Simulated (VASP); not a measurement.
Input of a VASP 6.6.1 run:

The input INCAR:

```
  PREC = Accurate
  ENCUT = 500
  EDIFF = 1E-6
  ISMEAR = -1
  SIGMA = 0.08
  LREAL = False
  LASPH = True
  NELM = 120
  ALGO = Normal
  ISIF = 2
  LWAVE = False
  LCHARG = True
  LELF = True
  LVHAR = True
  NBANDS = 14
  GGA_COMPAT = False
```

File KPOINTS:

```
regular mesh
0
Gamma
  11 11 11
```

The input POSCAR:

```
Br
1.0
    0.0000000000      2.9139857676      2.9139857676
    2.9139857676      0.0000000000      2.9139857676
    2.9139857676      2.9139857676      0.0000000000
Br
2
Direct
   -0.1250000000     -0.1250000000     -0.1250000000
    0.1250000000      0.1250000000      0.1250000000
```

Potentials or basis: VASP PAW LDA potentials, release 64 (Br).

Command:

```sh
$ cat potpaw_LDA.64/Br/POTCAR > POTCAR
$ mpirun -np 1 vasp_std > vasp.out
```

Problem. Predict the band gap on the k mesh.

Solution. Zero (bands 7 and 8 overlap by 3.33 eV).

Problem. Estimate the pressure.

Solution. 25.1 GPa.

Caveat: the cell stands under pressure.

Run time: the LDA single point behind this (2 atoms in its input) needed 21 s of wall time on one MPI rank of Intel Xeon 8481C. The host was shared with other jobs.
